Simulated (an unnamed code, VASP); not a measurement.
## Ga in VASP and in the unnamed code

```
Ga
1.0
     0.00000    2.93870    2.93870
     2.93870    0.00000    2.93870
     2.93870    2.93870    0.00000
Ga
2
Cartesian
  -0.7347 -0.7347 -0.7347
  0.7347 0.7347 0.7347
```

Alike in both runs: functional PBE; k mesh 12 × 12 × 12; occupations fermi-dirac, width 0.05 eV; non-collinear spin, spin-orbit coupling.

The unnamed code relaxed the structure, and its values are those at the end. VASP's run is a single point on that final structure, the one shown.

|  | VASP | unnamed code |
| --- | --- | --- |
| version | VASP 6.6.1 | unnamed code |
| potentials or method | VASP PAW PBE potentials, release 64 (Ga_d) | PAW with the unnamed code's default frozen-core files, fully relativistic files with spin-orbit coupling |
| plane-wave cutoff (eV) | 520 | 420 |
| valence electrons in the cell | 26 | 26 |

The unnamed code gave:

| Property | Result |
| --- | --- |
| pressure (GPa) | 0.0 |

What did VASP give for the same quantities?

Pressure (GPa): 0.1.

The functional is the same, so the differences come from potentials, cutoffs and numerics.

Time and hardware:

- unnamed code: 29 s of wall time on 2 threads of an Arm Neoverse V2, started by `dft run input.yaml --threads 2 --pin off --max-ram 6144MiB --backend cpu --events-out ev --progress --plain --runs-dir out`.

Each run was timed once on a shared host, so it is rough. The unnamed code's time covers its whole relaxation, of 5 steps. The unnamed code was a development build. These times show the scale of the cost.
